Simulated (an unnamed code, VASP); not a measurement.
# Au in VASP and in the unnamed code

```
CELL_PARAMETERS angstrom
2.91821 0.00000 0.00000
-1.45910 2.52724 0.00000
0.00000 0.00000 4.88720
ATOMIC_POSITIONS crystal
Au 0.33333 0.66667 0.75000
Au 0.66667 0.33333 0.25000
```

Alike in both runs: functional PBE; k mesh 16 × 16 × 10; occupations gaussian, width 0.05 eV; no spin polarisation.

The unnamed code relaxed the structure, and its values are those at the end. VASP's run is a single point on that final structure, the one shown.

```csv
,VASP,unnamed code
version,VASP 6.6.1,unnamed code
potentials or method,"VASP PAW PBE potentials, release 64 (Au)","scalar-relativistic, plane waves, PAW"
plane-wave cutoff (eV),520,420
valence electrons in the cell,22,38
```

```csv
,VASP,unnamed code,unnamed code less VASP
pressure (GPa),-0.2,0.0,+0.23
```

VASP's potentials hold 22 valence electrons a cell and the unnamed code's 38, so a difference there can come from the potentials and not from the codes.

Neither program's run includes spin-orbit coupling.
